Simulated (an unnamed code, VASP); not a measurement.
**HfBiBr3: VASP beside the unnamed code**

```
CELL_PARAMETERS angstrom
5.16471 0.00000 0.00000
0.00000 5.16471 0.00000
0.00000 0.00000 5.16471
ATOMIC_POSITIONS crystal
Hf 0.00000 0.00000 0.00000
Bi 0.50000 0.50000 0.50000
Br 0.50000 0.00000 0.00000
Br 0.00000 0.50000 0.00000
Br 0.00000 0.00000 0.50000
```

Alike in both runs: task relaxation of cell and atoms; functional PBE; k mesh 4 × 4 × 4; occupations gaussian, width 0.1 eV; no spin polarisation.

```csv
,VASP,unnamed code
version,VASP 6.6.1,unnamed code
potentials or method,"VASP PAW PBE potentials, release 64 (Hf_pv, Bi_d, Br)","scalar-relativistic, plane waves, PAW"
plane-wave cutoff (eV),600,420
valence electrons in the cell,46,62
```

|  | VASP | unnamed code | unnamed code less VASP |
| --- | --- | --- | --- |
| gap on the k mesh at the Fermi level, each at its own relaxed structure (eV) | none | none | - |
| relaxed volume (Å³/atom) | 29.86 | 30.11 | +0.252 |
| relaxed length of the cell vector where the two differ most in proportion (Å) | 5.305 | 5.320 | +0.0149 |

A gap of «none» marks a metal or a gap that the smearing closes. VASP's potentials hold 46 valence electrons a cell and the unnamed code's 62, so a difference there can come from the potentials and not from the codes.

Spin-orbit coupling is off throughout.

Cost of the runs:

- unnamed code: 13 s of wall time on 1 thread of an Arm Neoverse V2, started by `dft run input.yaml --threads 1 --pin off --max-ram 2048MiB --backend cpu --events-out ev --progress --plain --runs-dir out`.

Each run was timed once on a shared host, so it is rough. The unnamed code's time covers its whole relaxation, of 4 steps. The unnamed code was a development build.
